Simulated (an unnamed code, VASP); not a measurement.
# MgC2: VASP beside the unnamed code

INCAR

```
SYSTEM = MgC2
  PREC = Accurate
  ENCUT = 1300
  EDIFF = 1E-6
  ISMEAR = -1
  SIGMA = 0.05
  LREAL = .FALSE.
  LASPH = .TRUE.
  NELM = 120
  ALGO = Normal
  ISIF = 2
  LWAVE = .FALSE.
  LCHARG = .TRUE.
  GGA = PE
  LELF = .TRUE.
  LVHAR = .TRUE.
  NBANDS = 27
  GGA_COMPAT = .FALSE.
```

File KPOINTS:

```
Automatic mesh
0
G
  5 5 5
  0 0 0
```

The input POSCAR:

```
MgC2
1.0
    3.9507770000      0.0000000000      0.0000000000
    0.0000000000      3.9507770000      0.0000000000
    0.0000000000      0.0000000000      5.0868307800
Mg C
2 4
Direct
    0.0000000000      0.0000000000      0.5000000000
    0.5000000000      0.5000000000      0.0000000000
    0.3876550000      0.6123450000      0.5000000000
    0.1123450000      0.1123450000      0.0000000000
    0.6123450000      0.3876550000      0.5000000000
    0.8876550000      0.8876550000      0.0000000000
```

File input.yaml:

```yaml
crystal:
  lattice:
    - [3.950777, 0.0, 0.0]
    - [0.0, 3.950777, 0.0]
    - [0.0, 0.0, 5.08683078]
  atoms:
    - { symbol: Mg, position: [0.0, 0.0, 0.5] }
    - { symbol: Mg, position: [0.5, 0.5, 0.0] }
    - { symbol: C, position: [0.387655, 0.612345, 0.5] }
    - { symbol: C, position: [0.112345, 0.112345, 0.0] }
    - { symbol: C, position: [0.612345, 0.387655, 0.5] }
    - { symbol: C, position: [0.887655, 0.887655, 0.0] }
hamiltonian:
  xc: pbe
  pseudopotentials: { kind: paw }
kpoints:
  mp_grid: { grid: [5, 5, 5] }
scf:
  occupations: { method: fermi_dirac, width: 0.05 }
output:
  forces: true
  stress: true
  eigenvalues: true
```

Alike in both runs: task single point; functional PBE; k mesh 5 × 5 × 5; occupations fermi-dirac, width 0.05 eV; no spin polarisation.

|  | VASP | unnamed code |
| --- | --- | --- |
| version | VASP 6.6.1 | unnamed code |
| potentials or method | VASP PAW PBE potentials, release 64 (Mg_sv, C_h) | unnamed-code PAW |
| plane-wave cutoff (eV) | 1300 | 420 |
| valence electrons in the cell | 36 | 36 |

The unnamed code gave:

```
gap on the k mesh at the Fermi level (eV)                     : 2.75
least direct gap on the mesh (eV)                             : 3.04
pressure (GPa)                                                : -1.3
traceless stress, the component that is largest in VASP (GPa) : -0.49
rms of the force components (eV/Å)                            : 0.035
```

**Question.** Estimate VASP's values.

**Answer.** gap on the k mesh at the Fermi level (eV): 2.75; least direct gap on the mesh (eV): 3.04; pressure (GPa): -1.4; traceless stress, the component that is largest in VASP (GPa): -0.47; rms of the force components (eV/Å): 0.050.

Atom by atom the forces differ by 0.015 eV/Å (rms over components).

Noted on the unnamed code's run: odd divisions of the mesh miss points on the zone boundary, where band edges often lie, so the gap on the mesh can be too wide.

Run times:

|  | VASP | unnamed code |
| --- | --- | --- |
| wall time | not given | 1.3 s |
| run on | 1 core | 2 threads |
| processor | Intel Xeon Platinum 8375C (Ice Lake) | Intel Xeon at 2.7 GHz |
| launch command | `mpirun -np 1 vasp_std > vasp.out` | `dft run input.yaml --threads 2 --pin off --max-ram 5632MiB --backend cpu --events-out ev --progress --plain --runs-dir out` |

Each run was timed once on a host shared with other jobs, which can slow it. A time includes anything else that the run computed. The unnamed code was a development build.
